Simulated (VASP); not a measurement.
Wanted: the native input for a VASP 6.6.1 run.

* Task: relaxation of cell and atoms
* Functional: PBE
* Potentials or basis: VASP PAW PBE potentials, release 64 (Zn, O)
* Cutoff: 600 eV
* k mesh: 6 × 6 × 6
* Occupations: gaussian, width 0.02 eV
* Spin: no spin polarisation
* Dipole correction: no
* Further INCAR settings: ALGO = Normal; EDIFF = 1e-07; IBRION = 2; EDIFFG = -0.01; NSW = 100; ISIF = 3

The structure of ZnO lies in POSCAR:

```
ZnO
1.0
   -3.1350434774      3.1350434774      3.1350434774
    3.1350434774     -3.1350434774      3.1350434774
    3.1350434774      3.1350434774     -3.1350434774
Zn O
4 4
Direct
    0.3295250965      0.3295250965      0.3295250965
    0.0000000000      0.0000000000      0.6704749035
    0.0000000000      0.6704749035      0.0000000000
    0.6704749035      0.0000000000      0.0000000000
    0.6762592750      0.6762592750      0.6762592750
    0.0000000000      0.0000000000      0.3237407250
    0.0000000000      0.3237407250      0.0000000000
    0.3237407250      0.0000000000      0.0000000000
```

The cell was generated, and may not be a known phase.

These files were run (other wordings do the same):

INCAR

```
SYSTEM = ZnO
ALGO = Normal
EDIFF = 1E-7
EDIFFG = -0.01
ENCUT = 600
GGA = PE
IBRION = 2
ISIF = 3
ISMEAR = 0
LASPH = .True.
LCHARG = .False.
LREAL = .False.
LWAVE = .False.
NELM = 60
NSW = 100
PREC = Accurate
SIGMA = 0.02
```

KPOINTS

```
k-points
0
Gamma
  6 6 6
  0 0 0
```

Potentials or basis: VASP PAW PBE potentials, release 64 (Zn, O).

The run is started by

```bash
$ cat potpaw_PBE.64/Zn/POTCAR potpaw_PBE.64/O/POTCAR > POTCAR
$ mpirun -np 1 vasp_std > vasp.out
```

It gave:

| Item | Value |
| --- | --- |
| Relaxed volume | 15.51 Å³/atom |
| Relaxed cell | a = 5.442 Å, b = 5.442 Å, c = 5.442 Å, α = 109.47°, β = 109.47°, γ = 109.47° |
| Space group after relaxing (to 0.1 Å) | I-43m (No. 217) |
| Energy gained by relaxing | 0.2 meV/atom |
| Ionic steps | 3 |
| Pressure after relaxing | 0.0 GPa |
| Largest force after relaxing | 0.010 eV/Å |
| Band gap on the k mesh | 1.32 eV |

Run time: 4.1 min on 1 thread of AMD EPYC 9R45 (Zen 5), on a shared host, peak memory 0.33 GiB.
